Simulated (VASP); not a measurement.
# PtS2 in VASP: a series of runs

PtS2 is run at these levels: LDA, PBE; tasks: single point.

All numbers are computed with VASP 6.6.1; they aren't measurements. Logs are shortened: lines on timing, memory, paths and dates and some standing lists are left out, and cuts for length are marked.

### 1 The cell of the first run

The cell holds a slab with vacuum, 3 atoms: a = 3.513 Å, b = 3.513 Å, c = 29.685 Å, α = 90.00°, β = 90.00°, γ = 120.00°.

### 2 Single point, LDA

INCAR

```
PREC = Accurate
ENCUT = 520
EDIFF = 1E-7
ISMEAR = -1
SIGMA = 0.02
LREAL = False
LASPH = True
NELM = 60
ALGO = Normal
ISIF = 2
LWAVE = False
LCHARG = True
LDIPOL = True
IDIPOL = 3
DIPOL = 0.5 0.5 0.303
LELF = True
LVHAR = True
LVACPOTAV = True
NBANDS = 18
```

KPOINTS

```
regular mesh
0
Gamma
  12 12 1
```

POSCAR

```
PtS2
1.0
    3.5130225522      0.0000000000      0.0000000000
   -1.7565112761      3.0423667742      0.0000000000
    0.0000000000      0.0000000000     29.6849614792
Pt S
1 2
Direct
    0.0000000000      0.0000000000      0.3031838194
    0.3333333333      0.6666666667      0.3440230686
    0.6666666667      0.3333333333      0.2623445702
```

Potentials or basis: VASP PAW LDA potentials, release 64 (Pt, S).

Launch:

```console
$ cat potpaw_LDA.64/Pt/POTCAR potpaw_LDA.64/S/POTCAR > POTCAR
$ mpirun -np 1 vasp_std > vasp.out
```

OUTCAR:

```text
PREC = Accurate
   ENCUT = 520
   EDIFF = 1E-7
   ISMEAR = -1
   LREAL = False
   LASPH = True
   NELM = 60
   ISIF = 2

 ion  position               nearest neighbor table
   1  0.000  0.000  0.303-   3 2.36   2 2.36   3 2.36   2 2.36   3 2.36   2 2.36
   2  0.333  0.667  0.344-   1 2.36   1 2.36   1 2.36
   3  0.667  0.333  0.262-   1 2.36   1 2.36   1 2.36

  LATTYP: Found a hexagonal cell.
 ALAT       =     3.5130225522
 C/A-ratio  =     8.4499774875

  Lattice vectors:

 A1 = (   3.5130225522,   0.0000000000,   0.0000000000)
 A2 = (  -1.7565112761,   3.0423667742,   0.0000000000)
 A3 = (   0.0000000000,   0.0000000000,  29.6849614792)

Analysis of symmetry for initial positions (statically):
=====================================================================
 Subroutine PRICEL returns:
 Original cell was already a primitive cell.

 Routine SETGRP: Setting up the symmetry group for a
 hexagonal supercell.

 Subroutine GETGRP returns: Found 12 space group operations
 (whereof  6 operations were pure point group operations)
 out of a pool of 24 trial point group operations.

The static configuration has the point symmetry C_3v.
 The point group associated with its full space group is D_3d.

Analysis of symmetry for dynamics (positions and initial velocities):
=====================================================================
 Subroutine PRICEL returns:
 Original cell was already a primitive cell.

 Routine SETGRP: Setting up the symmetry group for a
 hexagonal supercell.

 Subroutine GETGRP returns: Found 12 space group operations
 (whereof  6 operations were pure point group operations)
 out of a pool of 24 trial point group operations.

The dynamic configuration has the point symmetry C_3v.
 The point group associated with its full space group is D_3d.

 Subroutine INISYM returns: Found 12 space group operations
 (whereof  6 operations are pure point group operations),
 and found     1 'primitive' translations

----------------------------------------------------------------------------------------

                                     Primitive cell

  volume of cell :     317.2700

  direct lattice vectors                    reciprocal lattice vectors
     3.513022552  0.000000000  0.000000000     0.284655161  0.164345734  0.000000000
    -1.756511276  3.042366774  0.000000000     0.000000000  0.328691468  0.000000000
     0.000000000  0.000000000 29.684961479     0.000000000  0.000000000  0.033687091

  length of vectors
     3.513022552  3.513022552 29.684961479     0.328691468  0.328691468  0.033687091

  position of ions in fractional coordinates (direct lattice)
     0.000000000  0.000000000  0.303183819
     0.333333333  0.666666667  0.344023069
     0.666666667  0.333333333  0.262344570

  ion indices of the primitive-cell ions
   primitive index   ion index
                 1           1
                 2           2
                 3           3

----------------------------------------------------------------------------------------

 KPOINTS: regular mesh

Automatic generation of k-mesh.
 Grid dimensions read from file:
 generate k-points for:   12   12    1

 Generating k-lattice:

  Cartesian coordinates                     Fractional coordinates (reciprocal lattice)
     0.023721263  0.013695478  0.000000000     0.083333333  0.000000000  0.000000000
     0.000000000  0.027390956  0.000000000     0.000000000  0.083333333  0.000000000
     0.000000000  0.000000000  0.033687091     0.000000000  0.000000000  1.000000000

  Length of vectors
     0.027390956  0.027390956  0.033687091

  Shift w.r.t. Gamma in fractional coordinates (k-lattice)
     0.000000000  0.000000000  0.000000000

 Subroutine IBZKPT returns following result:
 ===========================================

 Found     19 irreducible k-points:

 Following reciprocal coordinates:
            Coordinates               Weight
  0.000000  0.000000  0.000000      1.000000
  0.083333 -0.000000  0.000000      6.000000
  0.166667 -0.000000  0.000000      6.000000
  0.250000  0.000000  0.000000      6.000000
  0.333333  0.000000  0.000000      6.000000
  0.416667  0.000000  0.000000      6.000000
[... 11 lines left out ...]
  0.333333  0.250000  0.000000     12.000000
  0.333333  0.333333  0.000000      2.000000
   k-points           NKPTS =     19   k-points in BZ     NKDIM =     19   number of bands    NBANDS=     18
   number of dos      NEDOS =    301   number of ions     NIONS =      3
   total plane-waves  NPLWV = 175616
   dimension x,y,z NGX =    28 NGY =   28 NGZ =  224
   dimension x,y,z NGXF=    56 NGYF=   56 NGZF=  448
   ions per type =               1   2
   NGX,Y,Z   is equivalent  to a cutoff of  13.25, 13.25, 12.54 a.u.
   NGXF,Y,Z  is equivalent  to a cutoff of  26.50, 26.50, 25.09 a.u.
 SYSTEM =  unknown system
   PREC   = accura    normal or accurate (medium, high low for compatibility)
   ISTART =      0    job   : 0-new  1-cont  2-samecut
   ICHARG =      2    charge: 1-file 2-atom 10-const
   ISPIN  =      1    spin polarized calculation?
   LNONCOLLINEAR =      F non collinear calculations
   LSORBIT =      F    spin-orbit coupling
   LASPH  =      T    aspherical Exc in radial PAW
   ENCUT  =  520.0 eV  38.22 Ry    6.18 a.u.   6.53  6.53 55.19*2*pi/ulx,y,z
   NELM   =     60;   NELMIN=  2; NELMDL= -5     # of ELM steps
   EDIFF  = 0.1E-06   stopping-criterion for ELM
   LREAL  =      F    real-space projection
   EDIFFG = 0.1E-05   stopping-criterion for IOM
   NSW    =      0    number of steps for IOM
   IBRION =     -1    ionic relax: 0-MD 1-quasi-New 2-CG
   NFREE  =      0    steps in history (QN), initial steepest desc. (CG)
   ISIF   =      2    stress and relaxation
   ISYM   =      2    0-nonsym 1-usesym 2-fastsym
   POTIM  = 0.5000    time-step for ionic-motion
   TEBEG  =    0.0;   TEEND  =   0.0 temperature during run
   PSTRESS=    0.0 pullay stress
   NELECT =      22.0000    total number of electrons
   NUPDOWN=      -1.0000    fix difference up-down
   EMIN   =  10.00;   EMAX   =-10.00  energy-range for DOS
   EFERMI =   0.00;   METHOD = LEGACY
   ISMEAR =    -1;   SIGMA  =   0.02  broadening in eV -4-tet -1-fermi 0-gaus
   EFERMI_NEDOS =   21; number of points for ismear=-14 and -15
   IALGO  =     38    algorithm
   IMIX   =      4    mixing-type and parameters
     AMIX     =   0.40;   BMIX     =  1.00
     AMIX_MAG =   1.60;   BMIX_MAG =  1.00
  volume/ion in A,a.u.               =     105.76       713.68
  Fermi-wavevector in a.u.,A,eV,Ry     =   0.672573  1.270979  6.154655  0.452354
  Thomas-Fermi vector in A             =   1.748733
   LORBIT       =      0    0 simple, 1 ext, 2 COOP (PROOUT), +10 PAW based schemes
   GGA     = CA    functional components
   LHFCALC =     F    Hartree Fock is set to
   AEXX    =    0.0000 exact exchange contribution
   IVDW    =     0    specifies the selected vdW correction
   LEPSILON=     F    determine dielectric tensor
   LRPA    =     F    only Hartree local field effects (RPA)
 non-spin polarized calculation
  energy-cutoff  :      520.00
  volume of cell :      317.27
 maximum number of plane-waves:      8645
 NGX is ok and might be reduce to    28
   NGX = 13   NGY = 13   NGZ =111

 dipolmoment           0.000000      0.000000      0.000000 electrons x Angstroem

 number of electron      22.0000001 magnetization

 dipolmoment           0.000000      0.000000     -0.000000 electrons x Angstroem

 Free energy of the ion-electron system (eV)
  ---------------------------------------------------
  ext. energy  EPLUGINS =         0.00000000
  ---------------------------------------------------
  free energy    TOTEN  =       -17.98979369 eV

  energy without entropy =      -17.98979369  energy(sigma->0) =      -17.98979369

 E-fermi :  -3.9475     XC(G=0):  -2.2737

 val. band max:       -4.3929523044   @ k =   0.1667   0.1667   0.0000
 cond. band min:      -2.6191563917   @ k =   0.2500   0.0000   0.0000
 fundamental gap:      1.7737959127
 Fermi energy:        -3.9474802690

 k-point     1 :       0.0000    0.0000    0.0000
  band No.  band energies     occupation
      1     -18.7085      2.00000
      2     -16.2430      2.00000
      3     -10.3169      2.00000
      4     -10.3169      2.00000
      5      -9.8809      2.00000
      6      -7.4940      2.00000
[... 10 lines left out ...]
     17       2.1548      0.00000
     18       2.5408      0.00000

 k-point     2 :       0.0833   -0.0000    0.0000
  band No.  band energies     occupation
      1     -18.6150      2.00000
      2     -16.2686      2.00000
      3     -10.3043      2.00000
      4     -10.2587      2.00000
      5      -9.7976      2.00000
      6      -7.6325      2.00000
[... 10 lines left out ...]
     17       2.2734      0.00000
     18       2.6613      0.00000

 k-point     3 :       0.1667   -0.0000    0.0000
  band No.  band energies     occupation
      1     -18.3453      2.00000
      2     -16.3384      2.00000
      3     -10.2506      2.00000
      4     -10.1029      2.00000
      5      -9.5606      2.00000
      6      -8.0796      2.00000
[... 10 lines left out ...]
     17       2.6232      0.00000
     18       2.9294      0.00000

 k-point     4 :       0.2500    0.0000    0.0000
  band No.  band energies     occupation
      1     -17.9366      2.00000
      2     -16.4317      2.00000
      3     -10.1612      2.00000
      4      -9.9092      2.00000
      5      -9.2738      2.00000
      6      -8.6925      2.00000
[... 10 lines left out ...]
     17       3.1923      0.00000
     18       3.4867      0.00000

 k-point     5 :       0.3333    0.0000    0.0000
  band No.  band energies     occupation
      1     -17.4680      2.00000
      2     -16.5146      2.00000
      3     -10.3329      2.00000
      4      -9.7646      2.00000
      5      -9.3266      2.00000
      6      -8.5913      2.00000
[... 10 lines left out ...]
     17       3.5059      0.00000
     18       3.9893      0.00000

 k-point     6 :       0.4167    0.0000    0.0000
  band No.  band energies     occupation
      1     -17.0911      2.00000
      2     -16.5394      2.00000
      3     -10.8642      2.00000
      4      -9.7060      2.00000
      5      -9.0261      2.00000
      6      -8.3279      2.00000
[... 10 lines left out ...]
     17       4.1699      0.00000
     18       4.9883      0.00000

 k-point     7 :       0.5000    0.0000    0.0000
  band No.  band energies     occupation
      1     -16.9650      2.00000
      2     -16.5147      2.00000
      3     -11.1132      2.00000
      4      -9.6954      2.00000
      5      -8.6769      2.00000
      6      -8.4145      2.00000
[... 10 lines left out ...]
     17       4.7272      0.00000
     18       5.4876      0.00000

 k-point     8 :       0.0833    0.0833    0.0000
  band No.  band energies     occupation
      1     -18.4332      2.00000
      2     -16.3163      2.00000
      3     -10.2666      2.00000
      4     -10.1554      2.00000
      5      -9.6383      2.00000
      6      -7.8281      2.00000
[... 10 lines left out ...]
     17       2.6694      0.00000
     18       2.9084      0.00000
[... 124 lines left out ...]
     17       4.3132      0.00000
     18       4.3865      0.00000

 k-point    15 :       0.3333    0.1667    0.0000
  band No.  band energies     occupation
      1     -16.9267      2.00000
      2     -16.5801      2.00000
      3     -10.5954      2.00000
      4      -9.8250      2.00000
      5      -8.9720      2.00000
      6      -8.2546      2.00000
[... 10 lines left out ...]
     17       4.5336      0.00000
     18       5.2385      0.00000

 k-point    16 :       0.4167    0.1667    0.0000
  band No.  band energies     occupation
      1     -16.8193      2.00000
      2     -16.5528      2.00000
      3     -10.7970      2.00000
      4      -9.8198      2.00000
      5      -8.8210      2.00000
      6      -8.2036      2.00000
[... 10 lines left out ...]
     17       4.6795      0.00000
     18       4.9362      0.00000

 k-point    17 :       0.2500    0.2500    0.0000
  band No.  band energies     occupation
      1     -16.9108      2.00000
      2     -16.6047      2.00000
      3     -10.3079      2.00000
      4      -9.8497      2.00000
      5      -9.2110      2.00000
      6      -8.3170      2.00000
[... 10 lines left out ...]
     17       4.9667      0.00000
     18       5.1934      0.00000

 k-point    18 :       0.3333    0.2500    0.0000
  band No.  band energies     occupation
      1     -16.7060      2.00000
      2     -16.6027      2.00000
      3     -10.4133      2.00000
      4      -9.8700      2.00000
      5      -9.3522      2.00000
      6      -8.1057      2.00000
[... 10 lines left out ...]
     17       4.9794      0.00000
     18       5.4183      0.00000

 k-point    19 :       0.3333    0.3333    0.0000
  band No.  band energies     occupation
      1     -16.6163      2.00000
      2     -16.6163      2.00000
      3     -10.0415      2.00000
      4      -9.8896      2.00000
      5      -9.8896      2.00000
      6      -8.0089      2.00000
[... 10 lines left out ...]
     17       4.9155      0.00000
     18       5.0589      0.00000

------------------------ aborting loop because EDIFF is reached ----------------------------------------

 vacuum level on the upper side and lower side of the slab       (xc-potential included)        -0.081        -0.081

  FORCE on cell =-STRESS in cart. coord.  units (eV):
  Direction    XX          YY          ZZ          XY          YZ          ZX
  --------------------------------------------------------------------------------------
  -------------------------------------------------------------------------------------
  Total       -0.0259343     -0.0259343     -0.0219328     -0.0000000     -0.0000000      0.0000000
  in kB       -0.1309655     -0.1309655     -0.1107583     -0.0000000     -0.0000000      0.0000000
  external PRESSURE =      -0.1242297 kB  Pullay stress =       0.0000000 kB

 VOLUME and BASIS-vectors are now :
 -----------------------------------------------------------------------------
  energy-cutoff  :      520.00
  volume of cell :      317.27
      direct lattice vectors                 reciprocal lattice vectors
     3.513022552  0.000000000  0.000000000     0.284655161  0.164345734  0.000000000
    -1.756511276  3.042366774  0.000000000     0.000000000  0.328691468  0.000000000
     0.000000000  0.000000000 29.684961479     0.000000000  0.000000000  0.033687091

 POSITION                                       TOTAL-FORCE (eV/Angst)
 -----------------------------------------------------------------------------------
      0.00000      0.00000      9.00000         0.000000      0.000000      0.000000
     -0.00000      2.02824     10.21231        -0.000000     -0.000000      0.002398
      1.75651      1.01412      7.78769         0.000000      0.000000     -0.002398
 -----------------------------------------------------------------------------------
    total drift:                                0.000000      0.000000      0.000012

  FREE ENERGIE OF THE ION-ELECTRON SYSTEM (eV)
  ---------------------------------------------------
  free  energy   TOTEN  =       -17.9897936910 eV

  energy  without entropy=      -17.9897936910  energy(sigma->0) =      -17.98979369

 vacuum level on the upper side and lower side of the slab         2.133         2.133
```

Wall time 1.9 min (1 thread of Intel Xeon 6975P-C (Granite Rapids), shared host); peak memory 0.38 GiB.

What came out:

* Free energy: -17.9898 eV
* Band gap on the k mesh: 1.77 eV (least direct gap 1.94 eV)
* Ionisation potential of the upper face: 6.53 eV

Forces in eV/Å, atoms in the order of the input:
```
Pt   0.000  0.000  0.000
S    0.000  0.000  0.002
S    0.000  0.000 -0.002
```

Caveat: spin-orbit coupling is left out, which moves the levels of the heavy elements.

### 3 Single point, PBE

This run uses another cell than the first one.

INCAR

```
SYSTEM = PtS2
ALGO     = Normal         ! electronic algorithm
DIPOL    = 0.5 0.5 0.303
EDIFF    = 1E-6           ! SCF threshold, eV
ENCUT    = 520            ! plane-wave cutoff, eV
GGA      = PE             ! functional
IDIPOL   = 3            
ISIF     = 2              ! what is computed and relaxed
ISMEAR   = -1             ! smearing method
LASPH    = .TRUE.         ! aspherical terms in the spheres
LCHARG   = .TRUE.         ! write CHGCAR
LDIPOL   = .TRUE.       
LELF     = .TRUE.         ! ELF
LREAL    = .FALSE.        ! projectors in reciprocal space
LVACPOTAV= .TRUE.       
LVHAR    = .TRUE.       
LWAVE    = .FALSE.        ! write WAVECAR
NBANDS   = 18             ! bands
NELM     = 100            ! most SCF steps
PREC     = Accurate       ! precision mode
SIGMA    = 0.02           ! smearing width, eV
```

KPOINTS

```
k-points
0
G
  12 12 1
  0 0 0
```

POSCAR

```
PtS2
1.0
    3.5380032244      0.0000000000      0.0000000000
   -1.7690016122      3.0640006710      0.0000000000
    0.0000000000      0.0000000000     29.6849614792
Pt S
1 2
Direct
    0.0000000000      0.0000000000      0.3031838194
    0.3333333333      0.6666666667      0.3449445063
    0.6666666667      0.3333333333      0.2614231325
```

Potentials or basis: VASP PAW PBE potentials, release 64 (Pt, S).

Launch:

```console
$ cat potpaw_PBE.64/Pt/POTCAR potpaw_PBE.64/S/POTCAR > POTCAR
$ mpirun -np 1 vasp_std > vasp.out
```

Run time: 1.7 min. Hardware: 1 thread of Intel Xeon 6975P-C (Granite Rapids), shared host; peak memory 0.47 GiB.

The run converged. Its results:

```yaml
Free_energy: -15.4513 eV
Largest_force: 0.084 eV/Å
Band_gap_on_the_k_mesh: 1.83 eV (least direct gap 1.98 eV)
```

Forces on the atoms (eV/Å):
```
Pt   0.000  0.000  0.000
S    0.000  0.000  0.084
S    0.000  0.000 -0.084
```

Levels at points of the mesh, in eV from the valence-band top:
| k point | band 7 | band 8 | band 9 | band 10 | band 11 | band 12 | band 13 | band 14 | band 15 | band 16 |
| --- | --- | --- | --- | --- | --- | --- | --- | --- | --- | --- |
| (0.00, 0.00, 0.00) | -2.88 | -0.82 | -0.70 | -0.23 | -0.23 | 3.27 | 3.27 | 5.44 | 5.80 | 6.24 |
| (0.50, 0.00, 0.00) | -2.15 | -2.12 | -1.96 | -1.67 | -1.43 | 2.91 | 3.04 | 5.56 | 6.79 | 8.45 |

Caveat: spin-orbit coupling is left out, which moves the levels of the heavy elements.
